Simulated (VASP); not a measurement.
Co, 2 atoms in the cell. It takes space group P6_3/mmc (No. 194, hexagonal). Conventional cell: a = 2.443 Å, b = 2.443 Å, c = 3.965 Å, α = 90.00°, β = 90.00°, γ = 120.00°. Co (site symmetry -6m2) has 12 Co at 2.43 to 2.44 Å within 3.2 Å. 

```yaml
Program: VASP 6.6.1
Task: single point
Functional: PBE
Potentials_or_basis: VASP PAW PBE potentials, release 64 (Co_sv)
Cutoff: 690 eV
k_mesh: 13 × 13 × 7
Occupations: gaussian, width 0.1 eV
Spin: collinear spin, ferromagnetic start
Starting_moments: "[2.5, 2.5] μB"
Dipole_correction: no
Further_INCAR_settings: ALGO = Normal; EDIFF = 1e-06; NBANDS = 28
```

Potentials or basis: VASP PAW PBE potentials, release 64 (Co_sv).

Run with:

```bash
$ cat potpaw_PBE.64/Co_sv/POTCAR > POTCAR
$ mpirun -np 1 vasp_std > vasp.out
```

Hardware: 1 thread of Intel(R) Xeon(R) Platinum 8488C (Sapphire Rapids), on a shared host.

**Question.** Estimate the wall time of this run.

**Answer.** It took 110 s on 1 thread of Intel(R) Xeon(R) Platinum 8488C (Sapphire Rapids) (shared host), peak memory 0.23 GiB. Counts: scf iterations 13, k points 84.
